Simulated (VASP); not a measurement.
# SnO2 (Cmc2_1) in VASP: single point with PBEsol+D3(BJ)

Aim: the single point of SnO2 with PBEsol+D3(BJ).

All numbers are computed with VASP 6.6.1; they aren't measurements. Logs are shortened: lines on timing, memory, paths and dates and some standing lists are left out, and cuts for length are marked.

### 1 The cell of the first run

The structure is orthorhombic, space group Cmc2_1 (No. 36). Conventional cell: a = 3.178 Å, b = 5.504 Å, c = 10.113 Å, α = 90.00°, β = 90.00°, γ = 90.00°. Sn (site symmetry m) has 6 O at 2.09 to 2.10 Å within 2.8 Å. Within 2.8 Å of O (site symmetry m) lie 3 Sn at 2.09 to 2.10 Å and 3 O at 2.73 Å. O (site symmetry m) has 3 Sn at 2.09 to 2.10 Å and 3 O at 2.73 Å within 2.8 Å.

### 2 Single point, PBEsol+D3(BJ) (atoms displaced along a vibrational mode)

The input, INCAR:

```
PREC = Accurate ; ENCUT = 520
EDIFF = 1E-6 ; ISMEAR = 0
SIGMA = 0.05 ; LREAL = F
LASPH = T ; NELM = 80
ALGO = Normal ; ISIF = 2
LWAVE = F ; LCHARG = F
GGA = PS ; IVDW = 12
NBANDS = 35
```

The input, KPOINTS:

```
Automatic mesh
0
Gamma
  12 12 4
```

The input, POSCAR:

```
SnO2
1.0
    3.1779419946      0.0000000000      0.0000000000
   -1.5889709973      2.7521784991      0.0000000000
    0.0000000000      0.0000000000     10.1134263721
Sn O
2 4
Direct
   -0.0750021389     -0.1500042777      0.5000000000
    0.0750021389      0.1500042777      0.0000000000
    0.5905996528      0.1811993056      0.4003665319
    0.7427336805      0.4854673610      0.0996334681
    0.2572663195      0.5145326390      0.5996334681
    0.4094003472      0.8188006944      0.9003665319
```

Potentials or basis: VASP PAW PBE potentials, release 64 (Sn_d, O).

Launch:

```
$ cat potpaw_PBE.64/Sn_d/POTCAR potpaw_PBE.64/O/POTCAR > POTCAR
$ mpirun -np 1 vasp_std > vasp.out
```

OUTCAR:

```text
PREC = Accurate
   ENCUT = 520
   EDIFF = 1E-6
   ISMEAR = 0
   LREAL = F
   LASPH = T
   NELM = 80
   ISIF = 2
   GGA = PS
   IVDW = 12
 IVDW          = 12

 ion  position               nearest neighbor table
   1  0.925  0.850  0.500-   5 2.09   3 2.09   3 2.09   5 2.10   5 2.10   3 2.10
   2  0.075  0.150  0.000-   4 2.09   6 2.09   6 2.09   4 2.10   4 2.10   6 2.10
   3  0.591  0.181  0.400-   1 2.09   1 2.09   1 2.10
   4  0.743  0.485  0.100-   2 2.09   2 2.10   2 2.10
   5  0.257  0.515  0.600-   1 2.09   1 2.10   1 2.10
   6  0.409  0.819  0.900-   2 2.09   2 2.09   2 2.10

  LATTYP: Found a hexagonal cell.
 ALAT       =     3.1779419946
 C/A-ratio  =     3.1823823057

  Lattice vectors:

 A1 = (   3.1779419946,   0.0000000000,   0.0000000000)
 A2 = (  -1.5889709973,   2.7521784991,   0.0000000000)
 A3 = (   0.0000000000,   0.0000000000,  10.1134263721)

Analysis of symmetry for initial positions (statically):
=====================================================================
 Subroutine PRICEL returns:
 Original cell was already a primitive cell.

 Routine SETGRP: Setting up the symmetry group for a
 hexagonal supercell.

 Subroutine GETGRP returns: Found  4 space group operations
 (whereof  2 operations were pure point group operations)
 out of a pool of 24 trial point group operations.

The static configuration has the point symmetry C_1h.
 The point group associated with its full space group is C_2v.

Analysis of symmetry for dynamics (positions and initial velocities):
=====================================================================
 Subroutine PRICEL returns:
 Original cell was already a primitive cell.

 Routine SETGRP: Setting up the symmetry group for a
 hexagonal supercell.

 Subroutine GETGRP returns: Found  4 space group operations
 (whereof  2 operations were pure point group operations)
 out of a pool of 24 trial point group operations.

The dynamic configuration has the point symmetry C_1h.
 The point group associated with its full space group is C_2v.

 Subroutine INISYM returns: Found  4 space group operations
 (whereof  2 operations are pure point group operations),
 and found     1 'primitive' translations

----------------------------------------------------------------------------------------

                                     Primitive cell

  volume of cell :      88.4547

  direct lattice vectors                    reciprocal lattice vectors
     3.177941995  0.000000000  0.000000000     0.314669054  0.181674263  0.000000000
    -1.588970997  2.752178499  0.000000000     0.000000000  0.363348526  0.000000000
     0.000000000  0.000000000 10.113426372     0.000000000  0.000000000  0.098878458

  length of vectors
     3.177941995  3.177941995 10.113426372     0.363348526  0.363348526  0.098878458

  position of ions in fractional coordinates (direct lattice)
     0.924997861  0.849995722  0.500000000
     0.075002139  0.150004278  0.000000000
     0.590599653  0.181199306  0.400366532
     0.742733681  0.485467361  0.099633468
     0.257266319  0.514532639  0.599633468
     0.409400347  0.818800694  0.900366532

  ion indices of the primitive-cell ions
   primitive index   ion index
                 1           1
                 2           2
                 3           3
                 4           4
                 5           5
                 6           6

----------------------------------------------------------------------------------------

 KPOINTS: Automatic mesh

Automatic generation of k-mesh.
 Grid dimensions read from file:
 generate k-points for:   12   12    4

 Generating k-lattice:

  Cartesian coordinates                     Fractional coordinates (reciprocal lattice)
     0.026222421  0.015139522  0.000000000     0.083333333 -0.000000000  0.000000000
     0.000000000  0.030279044  0.000000000     0.000000000  0.083333333  0.000000000
     0.000000000  0.000000000  0.024719614     0.000000000  0.000000000  0.250000000

  Length of vectors
     0.030279044  0.030279044  0.024719614

  Shift w.r.t. Gamma in fractional coordinates (k-lattice)
     0.000000000  0.000000000  0.000000000

 Subroutine IBZKPT returns following result:
 ===========================================

 Found    129 irreducible k-points:

 Following reciprocal coordinates:
            Coordinates               Weight
  0.000000  0.000000  0.000000      1.000000
  0.083333  0.000000  0.000000      4.000000
  0.000000  0.083333  0.000000      2.000000
  0.166667  0.000000  0.000000      4.000000
  0.000000  0.166667  0.000000      2.000000
  0.250000  0.000000  0.000000      4.000000
[... 16 lines left out ...]
 -0.083333  0.416667  0.000000      4.000000
 -0.416667  0.333333  0.000000      4.000000
 [... further k-points ...]
   k-points           NKPTS =    129   k-points in BZ     NKDIM =    129   number of bands    NBANDS=     35
   number of dos      NEDOS =    301   number of ions     NIONS =      6
   total plane-waves  NPLWV =  46080
   dimension x,y,z NGX =    24 NGY =   24 NGZ =   80
   dimension x,y,z NGXF=    48 NGYF=   48 NGZF=  160
   ions per type =               2   4
   NGX,Y,Z   is equivalent  to a cutoff of  12.55, 12.55, 13.15 a.u.
   NGXF,Y,Z  is equivalent  to a cutoff of  25.11, 25.11, 26.30 a.u.
 SYSTEM =  unknown system
   PREC   = accura    normal or accurate (medium, high low for compatibility)
   ISTART =      0    job   : 0-new  1-cont  2-samecut
   ICHARG =      2    charge: 1-file 2-atom 10-const
   ISPIN  =      1    spin polarized calculation?
   LNONCOLLINEAR =      F non collinear calculations
   LSORBIT =      F    spin-orbit coupling
   LASPH  =      T    aspherical Exc in radial PAW
   ENCUT  =  520.0 eV  38.22 Ry    6.18 a.u.   5.91  5.91 18.80*2*pi/ulx,y,z
   NELM   =     80;   NELMIN=  2; NELMDL= -5     # of ELM steps
   EDIFF  = 0.1E-05   stopping-criterion for ELM
   LREAL  =      F    real-space projection
   EDIFFG = 0.1E-04   stopping-criterion for IOM
   NSW    =      0    number of steps for IOM
   IBRION =     -1    ionic relax: 0-MD 1-quasi-New 2-CG
   NFREE  =      0    steps in history (QN), initial steepest desc. (CG)
   ISIF   =      2    stress and relaxation
   ISYM   =      2    0-nonsym 1-usesym 2-fastsym
   POTIM  = 0.5000    time-step for ionic-motion
   TEBEG  =    0.0;   TEEND  =   0.0 temperature during run
   PSTRESS=    0.0 pullay stress
   NELECT =      52.0000    total number of electrons
   NUPDOWN=      -1.0000    fix difference up-down
   EMIN   =  10.00;   EMAX   =-10.00  energy-range for DOS
   EFERMI =   0.00;   METHOD = LEGACY
   ISMEAR =     0;   SIGMA  =   0.05  broadening in eV -4-tet -1-fermi 0-gaus
   EFERMI_NEDOS =   21; number of points for ismear=-14 and -15
   IALGO  =     38    algorithm
   IMIX   =      4    mixing-type and parameters
     AMIX     =   0.40;   BMIX     =  1.00
     AMIX_MAG =   1.60;   BMIX_MAG =  1.00
  volume/ion in A,a.u.               =      14.74        99.49
  Fermi-wavevector in a.u.,A,eV,Ry     =   1.371415  2.591599 25.589564  1.880780
  Thomas-Fermi vector in A             =   2.497114
   LORBIT       =      0    0 simple, 1 ext, 2 COOP (PROOUT), +10 PAW based schemes
   GGA     = PS    functional components
   LHFCALC =     F    Hartree Fock is set to
   AEXX    =    0.0000 exact exchange contribution
   IVDW    =    12    specifies the selected vdW correction
   LEPSILON=     F    determine dielectric tensor
   LRPA    =     F    only Hartree local field effects (RPA)
 non-spin polarized calculation
 Gauss-broadening in eV      SIGMA  =   0.05
  energy-cutoff  :      520.00
  volume of cell :       88.45
 maximum number of plane-waves:      2400
   NGX = 11   NGY = 11   NGZ = 37

 number of electron      52.0000019 magnetization

 Free energy of the ion-electron system (eV)
  ---------------------------------------------------
  ext. energy  EPLUGINS =         0.00000000
  ---------------------------------------------------
  free energy    TOTEN  =       -38.53898982 eV

  energy without entropy =      -38.53898982  energy(sigma->0) =      -38.53898982

 E-fermi :   3.2497     XC(G=0):  -9.9663

 val. band max:        2.9708041313   @ k =  -0.4167   0.2500   0.0000
 cond. band min:       5.1926707570   @ k =   0.0000   0.0000   0.0000
 fundamental gap:      2.2218666257
 Fermi energy:         3.2496747017

 k-point     1 :       0.0000    0.0000    0.0000
  band No.  band energies     occupation
      1     -17.0153      2.00000
      2     -17.0128      2.00000
      3     -16.7219      2.00000
      4     -16.7219      2.00000
      5     -16.7218      2.00000
      6     -16.7218      2.00000
[... 27 lines left out ...]
     34      14.3629      0.00000
     35      14.3836      0.00000

 k-point     2 :       0.0833    0.0000    0.0000
  band No.  band energies     occupation
      1     -16.9792      2.00000
      2     -16.9771      2.00000
      3     -16.7889      2.00000
      4     -16.7879      2.00000
      5     -16.7040      2.00000
      6     -16.7040      2.00000
[... 27 lines left out ...]
     34      14.5169      0.00000
     35      14.5414      0.00000

 k-point     3 :       0.0000    0.0833    0.0000
  band No.  band energies     occupation
      1     -16.9792      2.00000
      2     -16.9770      2.00000
      3     -16.7886      2.00000
      4     -16.7877      2.00000
      5     -16.7043      2.00000
      6     -16.7042      2.00000
[... 27 lines left out ...]
     34      14.5329      0.00000
     35      14.5640      0.00000
[... 723 lines left out ...]
 k-point    23 :      -0.0833    0.4167    0.0000
  band No.  band energies     occupation
      1     -17.5170      2.00000
      2     -17.5124      2.00000
      3     -16.6939      2.00000
      4     -16.6929      2.00000
      5     -16.6295      2.00000
      6     -16.6291      2.00000
[... 27 lines left out ...]
     34      14.8755      0.00000
     35      14.9701      0.00000

 k-point    24 :      -0.4167    0.3333    0.0000
  band No.  band energies     occupation
      1     -17.5176      2.00000
      2     -17.5122      2.00000
      3     -16.6938      2.00000
      4     -16.6927      2.00000
      5     -16.6292      2.00000
      6     -16.6287      2.00000
[... 27 lines left out ...]
     34      14.9188      0.00000
     35      14.9661      0.00000

 [... further k-points ...]

------------------------ aborting loop because EDIFF is reached ----------------------------------------

 Edisp (eV)   -0.92358

 E8    (eV) :    -0.5814

  FORCE on cell =-STRESS in cart. coord.  units (eV):
  Direction    XX          YY          ZZ          XY          YZ          ZX
  --------------------------------------------------------------------------------------
  -------------------------------------------------------------------------------------
  Total       0.52038     0.63525    -0.35623     0.00000     0.00000     0.00000
  in kB       9.42554    11.50635    -6.45235     0.00000     0.00000     0.00000
  external pressure =        4.83 kB  Pullay stress =        0.00 kB

 VOLUME and BASIS-vectors are now :
 -----------------------------------------------------------------------------
  energy-cutoff  :      520.00
  volume of cell :       88.45
      direct lattice vectors                 reciprocal lattice vectors
     3.177941995  0.000000000  0.000000000     0.314669054  0.181674263  0.000000000
    -1.588970997  2.752178499  0.000000000     0.000000000  0.363348526  0.000000000
     0.000000000  0.000000000 10.113426372     0.000000000  0.000000000  0.098878458

 POSITION                                       TOTAL-FORCE (eV/Angst)
 -----------------------------------------------------------------------------------
      1.58897      2.33934      5.05671         0.000000     -0.098036     -0.005028
      0.00000      0.41284      0.00000         0.000000      0.098036     -0.005028
      1.58897      0.49869      4.04908        -0.000000      0.015315     -0.093490
      1.58897      1.33609      1.00764        -0.000000     -0.006759      0.098518
     -0.00000      1.41609      6.06435         0.000000      0.006759      0.098518
      0.00000      2.25349      9.10579         0.000000     -0.015315     -0.093490
 -----------------------------------------------------------------------------------
    total drift:                               -0.000000      0.000000     -0.000127

  FREE ENERGIE OF THE ION-ELECTRON SYSTEM (eV)
  ---------------------------------------------------
  free  energy   TOTEN  =       -39.4625722782 eV

  energy  without entropy=      -39.4625722782  energy(sigma->0) =      -39.46257228
```

Run time: 11 min. Hardware: 1 thread of Intel Xeon 8259CL, shared host; peak memory 0.43 GiB.

Results:

| Item | Value |
| --- | --- |
| Free energy | -39.4626 eV |
| Pressure | 0.5 GPa |
| Largest force | 0.099 eV/Å |
| Band gap on the k mesh | 2.22 eV (least direct gap 2.59 eV) |
| Dispersion energy per atom | -0.154 eV |

Forces in eV/Å, atoms in the order of the input:
```
Sn   0.000 -0.098 -0.005
Sn   0.000  0.098 -0.005
O    0.000  0.015 -0.093
O    0.000 -0.007  0.099
O    0.000  0.007  0.099
O    0.000 -0.015 -0.093
```

Stress tensor (GPa, compression positive):
```
 0.94  0.00  0.00
 0.00  1.15  0.00
 0.00  0.00 -0.65
```

Caveat: the cell differs from its parent crystal (atoms displaced along a vibrational mode); the PAW data sets were made with another functional, which shifts forces and pressure a little; spin-orbit coupling is left out, which moves the levels of the heavy elements. A k mesh can miss the band edges.
